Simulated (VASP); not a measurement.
# Ta2S (P4/mmm) in VASP: notebook, part 2 of 2

VASP 6.6.1. Earlier steps stand in the parts before.

## Step 3: Relaxation of cell and atoms, PBE

This run uses another cell than the first one, of 19.69 Å³/atom.

The input, INCAR:

```
ALGO     = Normal         # electronic algorithm
EDIFF    = 1E-7           # SCF threshold, eV
EDIFFG   = -0.01          # ionic threshold
ENCUT    = 600            # plane-wave cutoff, eV
GGA      = PE             # functional
IBRION   = 2              # ionic algorithm
ISIF     = 3              # what is computed and relaxed
ISMEAR   = 0              # smearing method
LASPH    = True           # aspherical terms in the spheres
LCHARG   = False          # write CHGCAR
LREAL    = False          # projectors in reciprocal space
LWAVE    = False          # write WAVECAR
NELM     = 100            # most SCF steps
NSW      = 100            # ionic steps
PREC     = Accurate       # precision mode
SIGMA    = 0.1            # smearing width, eV
```

The input, KPOINTS:

```
k-points
0
Gamma
  16 16 6
```

The input, POSCAR:

```
Ta2S
1.0
    2.7909838918      0.0000000000      0.0000000000
    0.0000000000      2.7909838918      0.0000000000
    0.0000000000      0.0000000000      7.5827123595
Ta S
2 1
Direct
    0.5000000000      0.5000000000      0.1864935440
    0.5000000000      0.5000000000      0.8135064560
    0.5000000000      0.5000000000      0.5000000000
```

Potentials or basis: VASP PAW PBE potentials, release 64 (Ta_pv, S).

The run is started by

```console
$ cat potpaw_PBE.64/Ta_pv/POTCAR potpaw_PBE.64/S/POTCAR > POTCAR
$ mpirun -np 1 vasp_std > vasp.out
```

OUTCAR:

```text
EDIFF = 1E-7
   EDIFFG = -0.01
   ENCUT = 600
   GGA = PE
   IBRION = 2
   ISIF = 3
   ISMEAR = 0
   LASPH = True
   LREAL = False
   NELM = 100
   NSW = 100
   PREC = Accurate

 ion  position               nearest neighbor table
   1  0.500  0.500  0.186-   3 2.38   2 2.83
   2  0.500  0.500  0.814-   3 2.38   1 2.83
   3  0.500  0.500  0.500-   1 2.38   2 2.38

  LATTYP: Found a simple tetragonal cell.
 ALAT       =     2.7909838918
 C/A-ratio  =     2.7168599510

  Lattice vectors:

 A1 = (   2.7909838918,   0.0000000000,   0.0000000000)
 A2 = (   0.0000000000,   2.7909838918,   0.0000000000)
 A3 = (   0.0000000000,   0.0000000000,   7.5827123595)

Analysis of symmetry for initial positions (statically):
=====================================================================
 Subroutine PRICEL returns:
 Original cell was already a primitive cell.

 Routine SETGRP: Setting up the symmetry group for a
 simple tetragonal supercell.

 Subroutine GETGRP returns: Found 16 space group operations
 (whereof 16 operations were pure point group operations)
 out of a pool of 16 trial point group operations.

The static configuration has the point symmetry D_4h.

Analysis of symmetry for dynamics (positions and initial velocities):
=====================================================================
 Subroutine PRICEL returns:
 Original cell was already a primitive cell.

 Routine SETGRP: Setting up the symmetry group for a
 simple tetragonal supercell.

 Subroutine GETGRP returns: Found 16 space group operations
 (whereof 16 operations were pure point group operations)
 out of a pool of 16 trial point group operations.

The dynamic configuration has the point symmetry D_4h.

 Subroutine INISYM returns: Found 16 space group operations
 (whereof 16 operations are pure point group operations),
 and found     1 'primitive' translations

----------------------------------------------------------------------------------------

                                     Primitive cell

  volume of cell :      59.0662

  direct lattice vectors                    reciprocal lattice vectors
     2.790983892  0.000000000  0.000000000     0.358296586  0.000000000  0.000000000
     0.000000000  2.790983892  0.000000000     0.000000000  0.358296586  0.000000000
     0.000000000  0.000000000  7.582712360     0.000000000  0.000000000  0.131878931

  length of vectors
     2.790983892  2.790983892  7.582712360     0.358296586  0.358296586  0.131878931

  position of ions in fractional coordinates (direct lattice)
     0.500000000  0.500000000  0.186493544
     0.500000000  0.500000000  0.813506456
     0.500000000  0.500000000  0.500000000

  ion indices of the primitive-cell ions
   primitive index   ion index
                 1           1
                 2           2
                 3           3

----------------------------------------------------------------------------------------

 KPOINTS: k-points

Automatic generation of k-mesh.
 Grid dimensions read from file:
 generate k-points for:   16   16    6

[... 43 lines left out ...]
  0.500000  0.125000  0.000000      4.000000
 [... further k-points ...]
   k-points           NKPTS =    180   k-points in BZ     NKDIM =    180   number of bands    NBANDS=     18
   number of dos      NEDOS =    301   number of ions     NIONS =      3
   total plane-waves  NPLWV =  36864
   dimension x,y,z NGX =    24 NGY =   24 NGZ =   64
   dimension x,y,z NGXF=    48 NGYF=   48 NGZF=  128
   ions per type =               2   1
   NGX,Y,Z   is equivalent  to a cutoff of  14.30, 14.30, 14.03 a.u.
   NGXF,Y,Z  is equivalent  to a cutoff of  28.59, 28.59, 28.06 a.u.
 SYSTEM =  unknown system
   PREC   = accura    normal or accurate (medium, high low for compatibility)
   ISTART =      0    job   : 0-new  1-cont  2-samecut
   ICHARG =      2    charge: 1-file 2-atom 10-const
   ISPIN  =      1    spin polarized calculation?
   LNONCOLLINEAR =      F non collinear calculations
   LSORBIT =      F    spin-orbit coupling
   LASPH  =      T    aspherical Exc in radial PAW
   ENCUT  =  600.0 eV  44.10 Ry    6.64 a.u.   5.57  5.57 15.14*2*pi/ulx,y,z
   NELM   =    100;   NELMIN=  2; NELMDL= -5     # of ELM steps
   EDIFF  = 0.1E-06   stopping-criterion for ELM
   LREAL  =      F    real-space projection
   EDIFFG = -.1E-01   stopping-criterion for IOM
   NSW    =    100    number of steps for IOM
   IBRION =      2    ionic relax: 0-MD 1-quasi-New 2-CG
   NFREE  =      1    steps in history (QN), initial steepest desc. (CG)
   ISIF   =      3    stress and relaxation
   ISYM   =      2    0-nonsym 1-usesym 2-fastsym
   POTIM  = 0.5000    time-step for ionic-motion
   TEBEG  =    0.0;   TEEND  =   0.0 temperature during run
   PSTRESS=    0.0 pullay stress
   NELECT =      28.0000    total number of electrons
   NUPDOWN=      -1.0000    fix difference up-down
   EMIN   =  10.00;   EMAX   =-10.00  energy-range for DOS
   EFERMI =   0.00;   METHOD = LEGACY
   ISMEAR =     0;   SIGMA  =   0.10  broadening in eV -4-tet -1-fermi 0-gaus
   EFERMI_NEDOS =   21; number of points for ismear=-14 and -15
   IALGO  =     38    algorithm
   IMIX   =      4    mixing-type and parameters
     AMIX     =   0.40;   BMIX     =  1.00
     AMIX_MAG =   1.60;   BMIX_MAG =  1.00
  volume/ion in A,a.u.               =      19.69       132.87
  Fermi-wavevector in a.u.,A,eV,Ry     =   1.276481  2.412200 22.169391  1.629404
  Thomas-Fermi vector in A             =   2.409135
   LORBIT       =      0    0 simple, 1 ext, 2 COOP (PROOUT), +10 PAW based schemes
   GGA     = PE    functional components
   LHFCALC =     F    Hartree Fock is set to
   AEXX    =    0.0000 exact exchange contribution
   IVDW    =     0    specifies the selected vdW correction
   LEPSILON=     F    determine dielectric tensor
   LRPA    =     F    only Hartree local field effects (RPA)
 conjugate gradient relaxation of ions
 non-spin polarized calculation
 Gauss-broadening in eV      SIGMA  =   0.10
  energy-cutoff  :      600.00
  volume of cell :       59.07
 maximum number of plane-waves:      1998
 NGX is ok and might be reduce to    24
   NGX = 11   NGY = 11   NGZ = 31

--------------------------------------- Ionic step        1  -------------------------------------------

 number of electron      28.0000003 magnetization

 Free energy of the ion-electron system (eV)
  ---------------------------------------------------
  ext. energy  EPLUGINS =         0.00000000
  ---------------------------------------------------
  free energy    TOTEN  =       -25.50636950 eV

  energy without entropy =      -25.49583437  energy(sigma->0) =      -25.50110194

------------------------ aborting loop because EDIFF is reached ----------------------------------------

  FORCE on cell =-STRESS in cart. coord.  units (eV):
  Direction    XX          YY          ZZ          XY          YZ          ZX
  --------------------------------------------------------------------------------------
  -------------------------------------------------------------------------------------
  Total        0.3972372      0.3972372     -0.6980450      0.0000000     -0.0000000      0.0000000
  in kB       10.7750974     10.7750974    -18.9345401      0.0000000     -0.0000000      0.0000000
  external PRESSURE =       0.8718849 kB  Pullay stress =       0.0000000 kB
[... 172 lines left out ...]
--------------------------------------- Ionic step        6  -------------------------------------------

 number of electron      28.0000004 magnetization

 Free energy of the ion-electron system (eV)
  ---------------------------------------------------
  ext. energy  EPLUGINS =         0.00000000
  ---------------------------------------------------
  free energy    TOTEN  =       -25.51093589 eV

  energy without entropy =      -25.49986418  energy(sigma->0) =      -25.50540003

 E-fermi :   5.1958     XC(G=0): -11.3684

 val. band max:        5.1943397926   @ k =   0.3125   0.1875   0.1667
 cond. band min:       5.2044886792   @ k =   0.0000   0.0000   0.0000
 fundamental gap:      0.0101488866
 Fermi energy:         5.1957740117

 k-point     1 :       0.0000    0.0000    0.0000
  band No.  band energies     occupation
      1     -29.6196      2.00000
      2     -29.1345      2.00000
      3     -28.6401      2.00000
      4     -28.6401      2.00000
      5     -28.5969      2.00000
      6     -28.5969      2.00000
[... 481 lines left out ...]
      5     -28.6955      2.00000
      6     -28.6513      2.00000
[... 10 lines left out ...]
     17       6.2757      0.00000
     18       8.3622      0.00000

 [... further k-points ...]

------------------------ aborting loop because EDIFF is reached ----------------------------------------

  FORCE on cell =-STRESS in cart. coord.  units (eV):
  Direction    XX          YY          ZZ          XY          YZ          ZX
  --------------------------------------------------------------------------------------
  -------------------------------------------------------------------------------------
  Total       -0.0057521     -0.0057521      0.0007312      0.0000000      0.0000000     -0.0000000
  in kB       -0.1553953     -0.1553953      0.0197535      0.0000000      0.0000000     -0.0000000
  external PRESSURE =      -0.0970124 kB  Pullay stress =       0.0000000 kB
[... 18 lines left out ...]
  FREE ENERGIE OF THE ION-ELECTRON SYSTEM (eV)
  ---------------------------------------------------
  free  energy   TOTEN  =       -25.5109358918 eV

  energy  without entropy=      -25.4998641773  energy(sigma->0) =      -25.50540003

 reached required accuracy - stopping structural energy minimisation
```

Run time: 16 min. Hardware: 1 thread of Intel Xeon 8259CL, shared host; peak memory 0.36 GiB.

Results:

```
Free energy                           : -25.5109 eV
Relaxed volume                        : 19.77 Å³/atom
Relaxed cell                          : a = 2.805 Å, b = 2.805 Å, c = 7.535 Å, α = 90.00°, β = 90.00°, γ = 90.00°
Space group after relaxing (to 0.1 Å) : P4/mmm (No. 123)
Energy gained by relaxing             : 1.5 meV/atom
Ionic steps                           : 6
Pressure after relaxing               : 0.0 GPa
Largest force after relaxing          : 0.008 eV/Å
Band gap on the k mesh                : zero (bands 14 and 15 overlap by 1.73 eV)
```

Forces on the atoms (eV/Å):
```
Ta   0.000  0.000 -0.008
Ta   0.000  0.000  0.008
S    0.000  0.000  0.000
```

The path:
| step | energy change (eV) | largest force (eV/Å) | pressure (GPa) | volume (Å³) |
| --- | --- | --- | --- | --- |
| 1 | 0.0000 | 0.0797 | 0.09 | 59.07 |
| 2 | -0.0028 | 0.0181 | 0.63 | 59.15 |
| 3 | -0.0042 | 0.0435 | 0.41 | 59.12 |
| 4 | -0.0042 | 0.0085 | -0.46 | 59.53 |
| 5 | -0.0045 | 0.0178 | -0.03 | 59.32 |
| 6 | -0.0046 | 0.0078 | -0.01 | 59.31 |

Final structure:
```
CELL_PARAMETERS angstrom
2.80547 0.00000 0.00000
0.00000 2.80547 0.00000
0.00000 0.00000 7.53508
ATOMIC_POSITIONS crystal
Ta 0.50000 0.50000 0.18592
Ta 0.50000 0.50000 0.81408
S 0.50000 0.50000 0.50000
```

Levels at points of the mesh, in eV from the Fermi level:
```tsv
k point	band 12	band 13	band 14	band 15	band 16	band 17
(0.00, 0.00, 0.00)	-1.91	-1.91	0.01	0.01	3.51	3.51
(0.50, 0.00, 0.00)	-1.79	-1.33	-0.60	0.93	2.24	2.41
(0.50, 0.50, 0.00)	-2.65	-0.64	-0.64	0.17	0.17	0.59
(0.00, 0.00, 0.50)	-1.94	-1.19	0.16	0.16	2.40	2.40
(0.50, 0.00, 0.50)	-1.88	0.31	1.11	1.21	1.31	2.25
(0.50, 0.50, 0.50)	-2.75	-1.73	-1.73	2.16	2.16	3.14
```

Caveat: spin-orbit coupling is left out, which moves the levels of the heavy elements.
